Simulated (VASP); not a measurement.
Input of a VASP 6.6.1 run:

Contents of INCAR:

```
SYSTEM = SiO2
ALGO = Normal ; EDIFF = 1E-7
EDIFFG = -0.01 ; ENCUT = 600
GGA = RP ; IBRION = 2
ISIF = 3 ; ISMEAR = 0
LASPH = .True. ; LCHARG = .False.
LREAL = .False. ; LWAVE = .False.
NELM = 100 ; NSW = 80
PREC = Accurate ; SIGMA = 0.01
```

File KPOINTS:

```
k-points
0
Gamma
  6 6 8
  0 0 0
```

File POSCAR:

```
SiO2
1.0
    4.1773000000      0.0000000000      0.0000000000
    0.0000000000      4.1773000000      0.0000000000
    0.0000000000      0.0000000000      2.6652000000
Si O
2 4
Direct
    0.0000000000      0.0000000000      0.0000000000
    0.5000000000      0.5000000000      0.5000000000
    0.3059000000      0.3059000000      0.0000000000
    0.1941000000      0.8059000000      0.5000000000
    0.6941000000      0.6941000000      0.0000000000
    0.8059000000      0.1941000000      0.5000000000
```

Potentials or basis: VASP PAW PBE potentials, release 64 (Si, O).

The run is started by

```bash
$ cat potpaw_PBE.64/Si/POTCAR potpaw_PBE.64/O/POTCAR > POTCAR
$ mpirun -np 1 vasp_std > vasp.out
```

Problem. Estimate the space group after relaxing (to 0.1 Å).

Solution. P4_2/mnm (No. 136).

Problem. Estimate the relaxed volume.

Solution. 8.19 Å³/atom.

Problem. Estimate the relaxed cell.

Solution. a = 4.266 Å, b = 4.266 Å, c = 2.700 Å, α = 90.00°, β = 90.00°, γ = 90.00°.

Problem. What does it give for the band gap on the k mesh?

Solution. 4.84 eV.

Forces on the atoms (eV/Å):
```
Si   0.000  0.000  0.000
Si   0.000  0.000  0.000
O    0.006  0.006  0.000
O   -0.006  0.006  0.000
O   -0.006 -0.006  0.000
O    0.006 -0.006  0.000
```

Caveat: the PAW data sets were made with another functional, which shifts forces and pressure a little. Zero-point motion and thermal expansion aren't in these numbers.

Time and hardware: the RPBE cell relaxation behind this (6 atoms in its input) took 2 min (wall time) on one MPI rank of AMD EPYC 9R45 (Zen 5). The host was shared, so the time is rough.
